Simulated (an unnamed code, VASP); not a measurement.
# CoO in VASP and in the unnamed code

Contents of POSCAR:

```
CoO
1.0
   -1.5080000000      1.5080000000      2.1072475377
    1.5080000000     -1.5080000000      2.1072475377
    1.5080000000      1.5080000000     -2.1072475377
Co O
1 1
Direct
    0.0000000000      0.0000000000      0.0000000000
    0.5000000000      0.5000000000      0.0000000000
```

The input INCAR.step1:

```
  ALGO = Normal
  EDIFF = 1E-5
  ENCUT = 520
  GGA = PE
  ISIF = 2
  ISMEAR = -1
  ISPIN = 2
  KPAR = 4
  LASPH = T
  LCHARG = F
  LMAXMIX = 4
  LORBIT = 11
  LREAL = F
  LWAVE = T
  MAGMOM = 2 0
  NBANDS = 18
  NELM = 150
  PREC = Accurate
  SIGMA = 0.05
```

File INCAR.step2:

```
  AEXX = 0.25
  ALGO = Normal
  EDIFF = 1E-7
  ENCUT = 520
  GGA = PE
  HFSCREEN = 0.3
  ISIF = 2
  ISMEAR = -1
  ISPIN = 2
  ISTART = 1
  KPAR = 4
  LASPH = T
  LCHARG = F
  LHFCALC = T
  LMAXMIX = 4
  LORBIT = 11
  LREAL = F
  LWAVE = F
  MAGMOM = 2 0
  NBANDS = 18
  NELM = 150
  PREC = Accurate
  PRECFOCK = Normal
  SIGMA = 0.05
```

KPOINTS

```
k-points
0
Gamma
  6 6 6
```

Contents of input:

```
crystal:
  lattice:
    - [-1.508, 1.508, 2.1072475377]
    - [1.508, -1.508, 2.1072475377]
    - [1.508, 1.508, -2.1072475377]
  atoms:
    - { symbol: Co, position: [0.0, 0.0, 0.0], spin: 2.0 }
    - { symbol: O, position: [0.5, 0.5, 0.0] }
hamiltonian:
  xc: { exchange: pbe, correlation: pbe, exx: { coeff: 0.25, omega: 0.3 } }
  pseudopotentials: { kind: paw }
magnetization:
  spin_polarized: true
kpoints:
  mp_grid: { grid: [6, 6, 6] }
  band_path:
    path:
      - [[0.0, 0.0, 0.0], [0.0, 0.0, 0.5], [-0.2560599034, 0.2560599034, 0.5], [-0.3780299517, 0.3780299517, 0.3780299517], [0.0, 0.0, 0.0], [0.5, 0.5, -0.5], [0.3780299517, 0.6219700483, -0.3780299517], [0.0, 0.5, 0.0], [0.25, 0.25, 0.25], [0.5, 0.5, -0.2560599034], [0.5, 0.5, -0.5]]
      - [[0.0, 0.0, 0.5], [0.25, 0.25, 0.25]]
    npoints: 4
scf:
  occupations: { method: fermi_dirac, width: 0.05 }
  n_extra_bands: 6
output:
  forces: true
  stress: true
  eigenvalues: true
  fatbands: false
```

Alike in both runs: functional PBE-based screened hybrid with a share of 0.25 of exact exchange and HFSCREEN = 0.3; k mesh 6 × 6 × 6; occupations fermi-dirac, width 0.05 eV; collinear spin.

|  | VASP | unnamed code |
| --- | --- | --- |
| version | VASP 6.6.1 | unnamed code |
| potentials or method | VASP PAW PBE potentials, release 64 (Co, O) | unnamed-code PAW |
| plane-wave cutoff (eV) | 520 | 420 |
| valence electrons in the cell | 15 | 23 |
| task | single point | band structure |

```tsv
	VASP	unnamed code	unnamed code less VASP
gap on the k mesh at the Fermi level (eV)	none	none	-
pressure (GPa)	-5.0	-5.0	-0.05
traceless stress, the component that is largest in VASP (GPa)	-5.32	-5.23	+0.084
net moment per atom (μB)	1.50	1.50	0.000
size of the moment on the site where the two differ most (μB)	2.73	2.68	-0.050
```

VASP's potentials were made for PBE, not for PBE-based screened hybrid. Site moments also hang on the region over which each program counts them. A gap of «none» marks a metal or a gap that the smearing closes. The functional is the same, so the differences come from potentials, cutoffs and numerics. VASP's potentials hold 15 valence electrons a cell and the unnamed code's 23, so a difference there can come from the potentials and not from the codes.

The k mesh is coarse, so the values compare programs but aren't converged. Noted on the unnamed code's run: the magnetic or orbital state may not be the lowest.

How long it took:

|  | VASP | unnamed code |
| --- | --- | --- |
| wall time | not given | 154 s |
| run on | 4 cores (one MPI rank each) | 2 threads |
| processor | virtual AMD Turin | AMD EPYC 7R13 (Zen 3) |
| GPUs | none | 1 NVIDIA H100 GPU |
| launch command | `mpirun -np 4 vasp_std > vasp.out` | not recorded |

Each run was timed once on a shared host, so it is rough. A run may also have computed things that aren't shown. The unnamed code was a development build.
